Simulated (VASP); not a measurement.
# BAs (I-4m2) in VASP: further runs

Runs on BAs. Level: LDA. Tasks: single point, relaxation of the atoms.

All numbers are computed with VASP 6.6.1; they aren't measurements. Logs are shortened: lines on timing, memory, paths and dates and some standing lists are left out, and cuts for length are marked.

### 1 The cell of the first run

Symmetry: I-4m2, No. 119, tetragonal system. The conventional cell has a = 3.379 Å, b = 3.379 Å, c = 4.704 Å, α = 90.00°, β = 90.00°, γ = 90.00°. B (site symmetry -4m2) has 4 As at 2.06 Å within 2.7 Å. As (site symmetry -4m2) has 4 B at 2.06 Å within 2.7 Å.

### 2 Single point, LDA (strained cell)

File INCAR:

```
PREC = Accurate
ENCUT = 500
EDIFF = 1E-6
ISMEAR = 0
SIGMA = 0.02
LREAL = False
LASPH = True
NELM = 120
ALGO = Normal
ISIF = 2
LWAVE = False
LCHARG = False
NBANDS = 11
GGA_COMPAT = False
```

File KPOINTS:

```
Automatic mesh
0
Gamma
  8 8 8
```

File POSCAR:

```
BAs
1.0
    0.0000000000      2.3896479835      2.3517921739
    2.3896479835      0.0000000000      2.3517921739
    2.3896479835      2.3896479835      0.0000000000
B As
1 1
Direct
    0.0000000000      0.0000000000      0.0000000000
    0.2500000000      0.2500000000      0.2500000000
```

Potentials or basis: VASP PAW LDA potentials, release 64 (B, As).

Started as:

```bash
$ cat potpaw_LDA.64/B/POTCAR potpaw_LDA.64/As/POTCAR > POTCAR
$ mpirun -np 1 vasp_std > vasp.out
```

OUTCAR:

```text
PREC = Accurate
   ENCUT = 500
   EDIFF = 1E-6
   ISMEAR = 0
   LREAL = False
   LASPH = True
   NELM = 120
   ISIF = 2

 ion  position               nearest neighbor table
   1  0.000  0.000  0.000-   2 2.06   2 2.06   2 2.06   2 2.06
   2  0.250  0.250  0.250-   1 2.06   1 2.06   1 2.06   1 2.06

  LATTYP: Found a body centered tetragonal cell.
 ALAT       =     3.3794725876
 C/A-ratio  =     1.3918101792

  Lattice vectors:

 A1 = (   0.0000000000,  -2.3896479835,  -2.3517921739)
 A2 = (   0.0000000000,   2.3896479835,  -2.3517921739)
 A3 = (   2.3896479835,   0.0000000000,   2.3517921739)

Analysis of symmetry for initial positions (statically):
=====================================================================
 Subroutine PRICEL returns:
 Original cell was already a primitive cell.

 Routine SETGRP: Setting up the symmetry group for a
 body centered tetragonal supercell.

 Subroutine GETGRP returns: Found  8 space group operations
 (whereof  8 operations were pure point group operations)
 out of a pool of 16 trial point group operations.

The static configuration has the point symmetry D_2d.

Analysis of symmetry for dynamics (positions and initial velocities):
=====================================================================
 Subroutine PRICEL returns:
 Original cell was already a primitive cell.

 Routine SETGRP: Setting up the symmetry group for a
 body centered tetragonal supercell.

 Subroutine GETGRP returns: Found  8 space group operations
 (whereof  8 operations were pure point group operations)
 out of a pool of 16 trial point group operations.

The dynamic configuration has the point symmetry D_2d.

 Subroutine INISYM returns: Found  8 space group operations
 (whereof  8 operations are pure point group operations),
 and found     1 'primitive' translations

----------------------------------------------------------------------------------------

                                     Primitive cell

  volume of cell :      26.8594

  direct lattice vectors                    reciprocal lattice vectors
     0.000000000  2.389647984  2.351792174    -0.209235839  0.209235839  0.212603820
     2.389647984  0.000000000  2.351792174     0.209235839 -0.209235839  0.212603820
     2.389647984  2.389647984  0.000000000     0.209235839  0.209235839 -0.212603820

  length of vectors
     3.352811345  3.352811345  3.379472588     0.364361986  0.364361986  0.364361986

  position of ions in fractional coordinates (direct lattice)
     0.000000000  0.000000000  0.000000000
     0.250000000  0.250000000  0.250000000

  ion indices of the primitive-cell ions
   primitive index   ion index
                 1           1
                 2           2

----------------------------------------------------------------------------------------

 KPOINTS: Automatic mesh

Automatic generation of k-mesh.
 Grid dimensions read from file:
 generate k-points for:    8    8    8

 Generating k-lattice:

  Cartesian coordinates                     Fractional coordinates (reciprocal lattice)
    -0.026154480  0.026154480  0.026575477     0.125000000  0.000000000  0.000000000
     0.026154480 -0.026154480  0.026575477     0.000000000  0.125000000  0.000000000
     0.026154480  0.026154480 -0.026575477    -0.000000000 -0.000000000  0.125000000

  Length of vectors
     0.045545248  0.045545248  0.045545248

  Shift w.r.t. Gamma in fractional coordinates (k-lattice)
     0.000000000  0.000000000  0.000000000

 Subroutine IBZKPT returns following result:
 ===========================================

 Found     59 irreducible k-points:

 Following reciprocal coordinates:
            Coordinates               Weight
  0.000000  0.000000  0.000000      1.000000
  0.125000  0.000000  0.000000      8.000000
  0.250000  0.000000  0.000000      8.000000
  0.375000  0.000000  0.000000      8.000000
  0.500000  0.000000  0.000000      4.000000
  0.125000  0.125000  0.000000      2.000000
[... 16 lines left out ...]
  0.250000  0.000000  0.125000     16.000000
  0.375000  0.000000  0.125000     16.000000
 [... further k-points ...]
   k-points           NKPTS =     59   k-points in BZ     NKDIM =     59   number of bands    NBANDS=     11
   number of dos      NEDOS =    301   number of ions     NIONS =      2
   total plane-waves  NPLWV =  16128
   dimension x,y,z NGX =    24 NGY =   24 NGZ =   28
   dimension x,y,z NGXF=    48 NGYF=   48 NGZF=   56
   ions per type =               1   1
   NGX,Y,Z   is equivalent  to a cutoff of  11.90, 11.90, 13.77 a.u.
   NGXF,Y,Z  is equivalent  to a cutoff of  23.80, 23.80, 27.55 a.u.
 SYSTEM =  unknown system
   PREC   = accura    normal or accurate (medium, high low for compatibility)
   ISTART =      0    job   : 0-new  1-cont  2-samecut
   ICHARG =      2    charge: 1-file 2-atom 10-const
   ISPIN  =      1    spin polarized calculation?
   LNONCOLLINEAR =      F non collinear calculations
   LSORBIT =      F    spin-orbit coupling
   LASPH  =      T    aspherical Exc in radial PAW
   ENCUT  =  500.0 eV  36.75 Ry    6.06 a.u.   6.11  6.11  6.16*2*pi/ulx,y,z
   NELM   =    120;   NELMIN=  2; NELMDL= -5     # of ELM steps
   EDIFF  = 0.1E-05   stopping-criterion for ELM
   LREAL  =      F    real-space projection
   EDIFFG = 0.1E-04   stopping-criterion for IOM
   NSW    =      0    number of steps for IOM
   IBRION =     -1    ionic relax: 0-MD 1-quasi-New 2-CG
   NFREE  =      0    steps in history (QN), initial steepest desc. (CG)
   ISIF   =      2    stress and relaxation
   ISYM   =      2    0-nonsym 1-usesym 2-fastsym
   POTIM  = 0.5000    time-step for ionic-motion
   TEBEG  =    0.0;   TEEND  =   0.0 temperature during run
   PSTRESS=    0.0 pullay stress
   NELECT =       8.0000    total number of electrons
   NUPDOWN=      -1.0000    fix difference up-down
   EMIN   =  10.00;   EMAX   =-10.00  energy-range for DOS
   EFERMI =   0.00;   METHOD = LEGACY
   ISMEAR =     0;   SIGMA  =   0.02  broadening in eV -4-tet -1-fermi 0-gaus
   EFERMI_NEDOS =   21; number of points for ismear=-14 and -15
   IALGO  =     38    algorithm
   IMIX   =      4    mixing-type and parameters
     AMIX     =   0.40;   BMIX     =  1.00
     AMIX_MAG =   1.60;   BMIX_MAG =  1.00
  volume/ion in A,a.u.               =      13.43        90.63
  Fermi-wavevector in a.u.,A,eV,Ry     =   1.093300  2.066037 16.263101  1.195304
  Thomas-Fermi vector in A             =   2.229582
   LORBIT       =      0    0 simple, 1 ext, 2 COOP (PROOUT), +10 PAW based schemes
   GGA     = CA    functional components
   LHFCALC =     F    Hartree Fock is set to
   AEXX    =    0.0000 exact exchange contribution
   IVDW    =     0    specifies the selected vdW correction
   LEPSILON=     F    determine dielectric tensor
   LRPA    =     F    only Hartree local field effects (RPA)
 non-spin polarized calculation
 Gauss-broadening in eV      SIGMA  =   0.02
  energy-cutoff  :      500.00
  volume of cell :       26.86
 maximum number of plane-waves:       692
   NGX = 13   NGY = 13   NGZ = 13

 number of electron       8.0000000 magnetization

 Free energy of the ion-electron system (eV)
  ---------------------------------------------------
  ext. energy  EPLUGINS =         0.00000000
  ---------------------------------------------------
  free energy    TOTEN  =       -12.92051347 eV

  energy without entropy =      -12.92051347  energy(sigma->0) =      -12.92051347

 E-fermi :   6.5257     XC(G=0): -10.8445

 val. band max:        6.4249534968   @ k =   0.0000   0.0000   0.0000
 cond. band min:       7.3085832153   @ k =   0.3750   0.3750   0.0000
 fundamental gap:      0.8836297185
 Fermi energy:         6.5256631983

 k-point     1 :       0.0000    0.0000    0.0000
  band No.  band energies     occupation
      1      -9.1863      2.00000
      2       6.2720      2.00000
      3       6.2720      2.00000
      4       6.4250      2.00000
      5       9.5240      0.00000
      6       9.6264      0.00000
      7       9.6264      0.00000
      8      11.1989      0.00000
      9      15.7534      0.00000
     10      19.1945      0.00000
     11      19.6213      0.00000

 k-point     2 :       0.1250    0.0000    0.0000
  band No.  band energies     occupation
      1      -8.9275      2.00000
      2       4.3526      2.00000
      3       5.8204      2.00000
      4       5.9370      2.00000
      5       9.7289      0.00000
      6      10.1618      0.00000
      7      10.2006      0.00000
      8      12.4078      0.00000
      9      16.7142      0.00000
     10      17.8406      0.00000
     11      18.1215      0.00000

 k-point     3 :       0.2500    0.0000    0.0000
  band No.  band energies     occupation
      1      -8.1738      2.00000
      2       1.3557      2.00000
      3       5.0855      2.00000
      4       5.2333      2.00000
      5       9.4382      0.00000
      6      10.9605      0.00000
      7      10.9949      0.00000
      8      14.2330      0.00000
      9      17.4203      0.00000
     10      17.5363      0.00000
     11      17.7370      0.00000

 k-point     4 :       0.3750    0.0000    0.0000
  band No.  band energies     occupation
      1      -7.0526      2.00000
      2      -1.2522      2.00000
      3       4.5668      2.00000
      4       4.7441      2.00000
      5       9.1772      0.00000
      6      11.0870      0.00000
      7      11.2131      0.00000
      8      15.0413      0.00000
      9      18.0388      0.00000
     10      19.0357      0.00000
     11      19.0939      0.00000

 k-point     5 :       0.5000    0.0000    0.0000
  band No.  band energies     occupation
      1      -6.2760      2.00000
      2      -2.5395      2.00000
      3       4.3867      2.00000
      4       4.5756      2.00000
      5       9.0851      0.00000
      6      11.0212      0.00000
      7      11.1745      0.00000
      8      15.0480      0.00000
      9      18.8958      0.00000
     10      20.8462      0.00000
     11      21.0067      0.00000
[... 211 lines left out ...]
 k-point    21 :       0.5000    0.5000    0.0000
  band No.  band energies     occupation
      1      -4.8862      2.00000
      2      -2.0963      2.00000
      3       2.0847      2.00000
      4       2.0847      2.00000
      5       7.5151      0.00000
      6       7.5977      0.00000
      7      17.7027      0.00000
      8      17.7027      0.00000
      9      19.1975      0.00000
     10      23.6874      0.00000
     11      24.1798      0.00000

 k-point    22 :       0.1250    0.0000    0.1250
  band No.  band energies     occupation
      1      -8.8444      2.00000
      2       4.8552      2.00000
      3       5.1222      2.00000
      4       5.2186      2.00000
      5       8.9110      0.00000
      6      11.0265      0.00000
      7      11.2225      0.00000
      8      12.0861      0.00000
      9      16.3380      0.00000
     10      17.0698      0.00000
     11      19.8694      0.00000

 k-point    23 :       0.2500    0.0000    0.1250
  band No.  band energies     occupation
      1      -8.2563      2.00000
      2       2.3494      2.00000
      3       4.4193      2.00000
      4       4.6574      2.00000
      5       9.1815      0.00000
      6      11.2748      0.00000
      7      12.1886      0.00000
      8      12.7898      0.00000
      9      16.4399      0.00000
     10      18.5451      0.00000
     11      19.3947      0.00000

 k-point    24 :       0.3750    0.0000    0.1250
  band No.  band energies     occupation
      1      -7.2384      2.00000
      2      -0.3278      2.00000
      3       3.8257      2.00000
      4       4.0389      2.00000
      5       9.5496      0.00000
      6      11.2523      0.00000
      7      12.4387      0.00000
      8      13.6888      0.00000
      9      17.6129      0.00000
     10      19.1875      0.00000
     11      20.2332      0.00000

 [... further k-points ...]

------------------------ aborting loop because EDIFF is reached ----------------------------------------

  FORCE on cell =-STRESS in cart. coord.  units (eV):
  Direction    XX          YY          ZZ          XY          YZ          ZX
  --------------------------------------------------------------------------------------
  -------------------------------------------------------------------------------------
  Total       -0.3616413     -0.3616413      0.1863155      0.0000000      0.0000000      0.0000000
  in kB      -21.5720705    -21.5720705     11.1138030      0.0000000      0.0000000      0.0000000
  external PRESSURE =     -10.6767793 kB  Pullay stress =       0.0000000 kB

 VOLUME and BASIS-vectors are now :
 -----------------------------------------------------------------------------
  energy-cutoff  :      500.00
  volume of cell :       26.86
      direct lattice vectors                 reciprocal lattice vectors
     0.000000000  2.389647984  2.351792174    -0.209235839  0.209235839  0.212603820
     2.389647984  0.000000000  2.351792174     0.209235839 -0.209235839  0.212603820
     2.389647984  2.389647984  0.000000000     0.209235839  0.209235839 -0.212603820

 POSITION                                       TOTAL-FORCE (eV/Angst)
 -----------------------------------------------------------------------------------
      0.00000      0.00000      0.00000        -0.000000      0.000000      0.000000
      1.19482      1.19482      1.17590         0.000000     -0.000000     -0.000000
 -----------------------------------------------------------------------------------
    total drift:                               -0.000000     -0.000000     -0.000000

  FREE ENERGIE OF THE ION-ELECTRON SYSTEM (eV)
  ---------------------------------------------------
  free  energy   TOTEN  =       -12.9205134702 eV

  energy  without entropy=      -12.9205134702  energy(sigma->0) =      -12.92051347
```

Run time: 22 s. Hardware: 1 thread of Intel Xeon 8259CL, shared host; peak memory 0.14 GiB.

What came out:

| Quantity | Value |
| --- | --- |
| Free energy | -12.9205 eV |
| Pressure | -1.1 GPa |
| Band gap on the k mesh | 0.88 eV (least direct gap 3.10 eV) |

Caveat: the cell differs from its parent crystal (strained cell). A k mesh can miss the band edges.

[end of part 1 of 3]
